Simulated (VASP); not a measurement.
# Pt (Fm-3m) in VASP: notebook, part 2 of 2

VASP 6.6.1. Earlier steps stand in the parts before.

### Step 3. Single point, r2SCAN

This run uses another cell than the first one, of 15.30 Å³/atom.

POSCAR

```
Pt
1.0
    1.9702235903      1.9702235903      0.0000000000
   -1.9702235903      1.9702235903      0.0000000000
    0.0000000000      1.9702235903      1.9702235903
Pt
1
Direct
    0.0000000000      0.0000000000      0.0000000000
```

INCAR.step1

```
SYSTEM = Pt
PREC = Accurate
ENCUT = 550
ISMEAR = -1
SIGMA = 0.08
LREAL = .FALSE.
LASPH = .TRUE.
NELM = 120
NBANDS = 11
GGA = PE
ALGO = Normal
EDIFF = 1E-5
LWAVE = .TRUE.
LCHARG = .FALSE.
GGA_COMPAT = .FALSE.
```

INCAR.step2

```
SYSTEM = Pt
PREC = Accurate
ENCUT = 550
EDIFF = 1E-6
ISMEAR = -1
SIGMA = 0.08
LREAL = .FALSE.
LASPH = .TRUE.
NELM = 120
ALGO = Normal
ISIF = 2
LWAVE = .FALSE.
LCHARG = .FALSE.
METAGGA = R2SCAN
LMIXTAU = .TRUE.
NBANDS = 11
ISTART = 1
GGA_COMPAT = .FALSE.
```

KPOINTS

```
Automatic mesh
0
G
  14 14 14
  0 0 0
```

Potentials or basis: VASP PAW PBE potentials, release 64 (Pt).

On the command line:

```console
$ cat potpaw_PBE.64/Pt/POTCAR > POTCAR
$ cp INCAR.step1 INCAR
$ mpirun -np 1 vasp_std > vasp.out
$ cp INCAR.step2 INCAR
$ mpirun -np 1 vasp_std > vasp.out
```

OUTCAR:

```text
SYSTEM = Pt
   PREC = Accurate
   ENCUT = 550
   EDIFF = 1E-6
   ISMEAR = -1
   LREAL = .FALSE.
   LASPH = .TRUE.
   NELM = 120
   ISIF = 2
   METAGGA = R2SCAN
   ISTART = 1

 ion  position               nearest neighbor table
   1  0.000  0.000  0.000-

  LATTYP: Found a face centered cubic cell.
 ALAT       =     3.9404471806

  Lattice vectors:

 A1 = (   0.0000000000,   1.9702235903,   1.9702235903)
 A2 = (   1.9702235903,   0.0000000000,   1.9702235903)
 A3 = (   1.9702235903,   1.9702235903,   0.0000000000)

Analysis of symmetry for initial positions (statically):
=====================================================================
 Subroutine PRICEL returns:
 Original cell was already a primitive cell.

 Routine SETGRP: Setting up the symmetry group for a
 face centered cubic supercell.

 Subroutine GETGRP returns: Found 48 space group operations
 (whereof 48 operations were pure point group operations)
 out of a pool of 48 trial point group operations.

The static configuration has the point symmetry O_h .

Analysis of symmetry for dynamics (positions and initial velocities):
=====================================================================
 Subroutine PRICEL returns:
 Original cell was already a primitive cell.

 Routine SETGRP: Setting up the symmetry group for a
 face centered cubic supercell.

 Subroutine GETGRP returns: Found 48 space group operations
 (whereof 48 operations were pure point group operations)
 out of a pool of 48 trial point group operations.

The dynamic configuration has the point symmetry O_h .

 Subroutine INISYM returns: Found 48 space group operations
 (whereof 48 operations are pure point group operations),
 and found     1 'primitive' translations

----------------------------------------------------------------------------------------

                                     Primitive cell

  volume of cell :      15.2960
[... 111 lines left out ...]
   LORBIT       =      0    0 simple, 1 ext, 2 COOP (PROOUT), +10 PAW based schemes
   METAGGA = R2SCAN    functional components
   LHFCALC =     F    Hartree Fock is set to
   AEXX    =    0.0000 exact exchange contribution
   IVDW    =     0    specifies the selected vdW correction
   LEPSILON=     F    determine dielectric tensor
   LRPA    =     F    only Hartree local field effects (RPA)
 non-spin polarized calculation
  energy-cutoff  :      550.00
  volume of cell :       15.30
 maximum number of plane-waves:       464
 NGX is ok and might be reduce to    24

 number of electron      10.0000001 magnetization

 Free energy of the ion-electron system (eV)
  ---------------------------------------------------
  ext. energy  EPLUGINS =         0.00000000
  ---------------------------------------------------
  free energy    TOTEN  =       -51.52526550 eV

  energy without entropy =      -51.49185605  energy(sigma->0) =      -51.50856078

 E-fermi :  10.7340     XC(G=0): -14.5351

 val. band max:       10.7228700453   @ k =   0.5000   0.3571   0.1429
 cond. band min:      10.7676693624   @ k =   0.5000   0.0000   0.0000
 fundamental gap:      0.0447993171
 Fermi energy:        10.7339657646

 k-point     1 :       0.0000    0.0000    0.0000
  band No.  band energies     occupation
      1       0.4131      2.00000
      2       6.9175      2.00000
      3       6.9175      2.00000
      4       6.9175      2.00000
      5       9.0312      2.00000
      6       9.0312      2.00000
      7      26.2662      0.00000
      8      31.3548      0.00000
      9      31.3548      0.00000
     10      31.3548      0.00000
     11      37.1762      0.00000
[... 309 lines left out ...]
 k-point    24 :       0.2857    0.1429    0.0000
  band No.  band energies     occupation
      1       3.8840      2.00000
      2       6.5500      2.00000
      3       6.9216      2.00000
      4       7.5451      2.00000
      5       9.1647      2.00000
      6      11.4452      0.00028
      7      21.8602      0.00000
      8      27.1667      0.00000
      9      29.2124      0.00000
     10      34.1686      0.00000
     11      34.5690      0.00000

 [... further k-points ...]

------------------------ aborting loop because EDIFF is reached ----------------------------------------

  FORCE on cell =-STRESS in cart. coord.  units (eV):
  Direction    XX          YY          ZZ          XY          YZ          ZX
  --------------------------------------------------------------------------------------
  -------------------------------------------------------------------------------------
  Total        0.0687810      0.0687810      0.0687810      0.0000000      0.0000000     -0.0000000
  in kB        7.2044804      7.2044804      7.2044804      0.0000000      0.0000000     -0.0000000
  external PRESSURE =       7.2044804 kB  Pullay stress =       0.0000000 kB

 VOLUME and BASIS-vectors are now :
 -----------------------------------------------------------------------------
  energy-cutoff  :      550.00
  volume of cell :       15.30
      direct lattice vectors                 reciprocal lattice vectors
     1.970223590  1.970223590  0.000000000     0.253778303  0.253778303 -0.253778303
    -1.970223590  1.970223590  0.000000000    -0.253778303  0.253778303 -0.253778303
     0.000000000  1.970223590  1.970223590     0.000000000  0.000000000  0.507556607

 POSITION                                       TOTAL-FORCE (eV/Angst)
 -----------------------------------------------------------------------------------
      0.00000      0.00000      0.00000         0.000000      0.000000      0.000000
 -----------------------------------------------------------------------------------
    total drift:                                0.000000     -0.000000     -0.000000

  FREE ENERGIE OF THE ION-ELECTRON SYSTEM (eV)
  ---------------------------------------------------
  free  energy   TOTEN  =       -51.5252655042 eV

  energy  without entropy=      -51.4918560514  energy(sigma->0) =      -51.50856078
```

It took 52 s on 1 thread of Intel Xeon 8481C, shared host; peak memory 0.16 GiB.

What came out:

| Property | Result |
| --- | --- |
| Free energy | -51.5253 eV |
| Pressure | 0.7 GPa |
| Band gap on the k mesh | zero (bands 5 and 6 overlap by 2.33 eV) |

Caveat: the PAW data sets were made with another functional, which shifts forces and pressure a little; spin-orbit coupling is left out, which moves the levels of the heavy elements.

The gap in the log of VASP goes by the Fermi energy; the results here count the filled bands.